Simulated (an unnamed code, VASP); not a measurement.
TaSi2: VASP beside the unnamed code

File INCAR:

```
  PREC = Accurate
  ENCUT = 520
  EDIFF = 1E-6
  ISMEAR = 0
  SIGMA = 0.15
  LREAL = False
  LASPH = True
  NELM = 60
  ALGO = Fast
  ISIF = 2
  LWAVE = False
  LCHARG = True
  GGA = PE
  LELF = True
  LVHAR = True
  NBANDS = 38
```

Contents of KPOINTS:

```
regular mesh
0
Gamma
  12 12 6
```

File POSCAR:

```
TaSi2
1.0
    4.8057072896      0.0000000000      0.0000000000
   -2.4028536448      4.1618645960      0.0000000000
    0.0000000000      0.0000000000      6.5973471102
Ta Si
3 6
Direct
    0.5000000000      0.0000000000      0.5031146808
    0.5000000000      0.5000000000      0.8309378955
    0.0000000000      0.5000000000      0.1659474237
    0.1629565051      0.3287892311      0.5053479534
    0.8296654001      0.1725466431      0.8292203308
    0.7181441981      0.8594041879      0.1654317158
    0.8370434949      0.6712107689      0.5053479534
    0.1703345999      0.8274533569      0.8292203308
    0.2818558019      0.1405958121      0.1654317158
```

Input for the unnamed code:

```yaml
crystal:
  lattice:
    - [4.8057072896, 0.0, 0.0]
    - [-2.4028536448, 4.161864596, 0.0]
    - [0.0, 0.0, 6.5973471102]
  atoms:
    - { symbol: Ta, position: [0.5, 0.0, 0.5031146808] }
    - { symbol: Ta, position: [0.5, 0.5, 0.8309378955] }
    - { symbol: Ta, position: [0.0, 0.5, 0.1659474237] }
    - { symbol: Si, position: [0.1629565051, 0.3287892311, 0.5053479534] }
    - { symbol: Si, position: [0.8296654001, 0.1725466431, 0.8292203308] }
    - { symbol: Si, position: [0.7181441981, 0.8594041879, 0.1654317158] }
    - { symbol: Si, position: [0.8370434949, 0.6712107689, 0.5053479534] }
    - { symbol: Si, position: [0.1703345999, 0.8274533569, 0.8292203308] }
    - { symbol: Si, position: [0.2818558019, 0.1405958121, 0.1654317158] }
basis:
  ecutwfc: 420
kpoints:
  mp_grid: { grid: [12, 12, 6] }
hamiltonian:
  xc: pbe
scf:
  occupations: { method: gaussian, width: 0.15 }
output:
  forces: true
  stress: true
  eigenvalues: true
```

Change from the starting cell: mode 16 (288.7 1/cm) frozen in, largest displacement +0.150 Å.

Alike in both runs: task single point; functional PBE; k mesh 12 × 12 × 6; occupations gaussian, width 0.15 eV; no spin polarisation.

```csv
,VASP,unnamed code
version,VASP 6.6.1,unnamed code
potentials or method,"VASP PAW PBE potentials, release 64 (Ta_pv, Si)","scalar-relativistic, plane waves, PAW"
plane-wave cutoff (eV),520,420
valence electrons in the cell,57,63
```

|  | VASP | unnamed code | unnamed code less VASP |
| --- | --- | --- | --- |
| gap on the k mesh at the Fermi level (eV) | none | none | - |
| pressure (GPa) | 1.5 | 1.4 | -0.10 |
| traceless stress, the component that is largest in VASP (GPa) | 1.63 | 1.65 | +0.015 |
| rms of the force components (eV/Å) | 0.646 | 0.647 | +0.0009 |

Atom by atom the forces differ by 0.003 eV/Å (rms over components). A gap of «none» marks a metal or a gap that the smearing closes. VASP's potentials hold 57 valence electrons a cell and the unnamed code's 63, so a difference there can come from the potentials and not from the codes.

Neither program's run includes spin-orbit coupling.

How long it took:

- unnamed code: 119 s of wall time on 2 threads of an Intel Xeon at 2.5 GHz (Skylake/Cascade Lake), started by `dft run input.yaml --threads 2 --pin off --max-ram 5120MiB --backend cpu --events-out ev --progress --plain --runs-dir out`.

Each time is that of a single run on a shared host, so it is rough. A time includes anything else that the run computed. The unnamed code was a development build.
